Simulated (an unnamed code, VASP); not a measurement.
ZnIr2O4: VASP beside the unnamed code

The input INCAR:

```
PREC = Accurate ; ENCUT = 520
EDIFF = 1E-6 ; ISMEAR = -1
SIGMA = 0.02 ; LREAL = F
LASPH = T ; NELM = 100
ALGO = Normal ; ISIF = 2
LWAVE = F ; LCHARG = F
GGA = PE ; NBANDS = 67
```

The input KPOINTS:

```
Automatic mesh
0
Gamma
  6 6 6
```

The input POSCAR:

```
ZnIr2O4
1.0
    0.0000000000      4.3177924542      4.3177924542
    4.3177924542      0.0000000000      4.3177924542
    4.3177924542      4.3177924542      0.0000000000
Zn Ir O
2 4 8
Direct
    0.7500000000      0.7500000000      0.7500000000
    0.5000000000      0.5000000000      0.5000000000
    0.1250000000      0.1250000000      0.6250000000
    0.1250000000      0.6250000000      0.1250000000
    0.6250000000      0.1250000000      0.1250000000
    0.1250000000      0.1250000000      0.1250000000
    0.3646466651      0.3646466651      0.9060600048
    0.3646466651      0.9060600048      0.3646466651
    0.9060600048      0.3646466651      0.3646466651
    0.3646466651      0.3646466651      0.3646466651
    0.8853533349      0.8853533349      0.3439399952
    0.8853533349      0.3439399952      0.8853533349
    0.3439399952      0.8853533349      0.8853533349
    0.8853533349      0.8853533349      0.8853533349
```

Input for the unnamed code:

```yaml
crystal:
  lattice:
    - [0.0, 4.3177924542, 4.3177924542]
    - [4.3177924542, 0.0, 4.3177924542]
    - [4.3177924542, 4.3177924542, 0.0]
  atoms:
    - { symbol: Zn, position: [0.75, 0.75, 0.75] }
    - { symbol: Zn, position: [0.5, 0.5, 0.5] }
    - { symbol: Ir, position: [0.125, 0.125, 0.625] }
    - { symbol: Ir, position: [0.125, 0.625, 0.125] }
    - { symbol: Ir, position: [0.625, 0.125, 0.125] }
    - { symbol: Ir, position: [0.125, 0.125, 0.125] }
    - { symbol: O, position: [0.3646466651, 0.3646466651, 0.9060600048] }
    - { symbol: O, position: [0.3646466651, 0.9060600048, 0.3646466651] }
    - { symbol: O, position: [0.9060600048, 0.3646466651, 0.3646466651] }
    - { symbol: O, position: [0.3646466651, 0.3646466651, 0.3646466651] }
    - { symbol: O, position: [0.8853533349, 0.8853533349, 0.3439399952] }
    - { symbol: O, position: [0.8853533349, 0.3439399952, 0.8853533349] }
    - { symbol: O, position: [0.3439399952, 0.8853533349, 0.8853533349] }
    - { symbol: O, position: [0.8853533349, 0.8853533349, 0.8853533349] }
kpoints:
  mp_grid: { grid: [6, 6, 6] }
  band_path:
    path:
      - [[0.0, 0.0, 0.0], [0.5, 1.135834024833e-34, 0.5], [0.625, 0.25, 0.625]]
      - [[0.375, 0.375, 0.75], [0.0, 0.0, 0.0], [0.5, 0.5, 0.5], [0.5, 0.25, 0.75], [0.5, 1.135834024833e-34, 0.5]]
    npoints: 10
hamiltonian:
  xc: pbe
scf:
  occupations: { method: fermi_dirac, width: 0.02 }
  n_extra_bands: 7
output:
  forces: true
  stress: true
  eigenvalues: true
  write_density: true
  write_potential: true
  elf: true
  volumetric_format: npy
```

Alike in both runs: task single point; functional PBE; k mesh 6 × 6 × 6; occupations fermi-dirac, width 0.02 eV; no spin polarisation.

|  | VASP | unnamed code |
| --- | --- | --- |
| version | VASP 6.6.1 | unnamed code |
| potentials or method | VASP PAW PBE potentials, release 64 (Zn, Ir, O) | plane waves, PAW |
| plane-wave cutoff (eV) | 520 | 420 |
| valence electrons in the cell | 108 | 140 |

```tsv
	VASP	unnamed code	unnamed code less VASP
pressure (GPa)	7.3	5.7	-1.64
rms of the force components (eV/Å)	0.021	0.018	-0.0025
```

Atom by atom the forces differ by 0.039 eV/Å (rms over components). VASP's potentials hold 108 valence electrons a cell and the unnamed code's 140, so a difference there can come from the potentials and not from the codes.

Neither program's run includes spin-orbit coupling.

Time and hardware:

|  | VASP | unnamed code |
| --- | --- | --- |
| wall time | not given | 6.3 s |
| run on | 1 core | 8 threads |
| processor | Intel Xeon Platinum 8559C (Emerald Rapids) | Intel Xeon Platinum 8375C (Ice Lake) |
| launch command | `mpirun -np 1 vasp_std > vasp.out` | `dft run input.yaml --threads 8 --pin off --max-ram 20275MiB --backend cpu --events-out ev --progress --plain --runs-dir out` |

Each time is that of a single run on a shared host, so it is rough. A run may also have computed things that aren't shown. The unnamed code was a development build. These times show the scale of the cost.
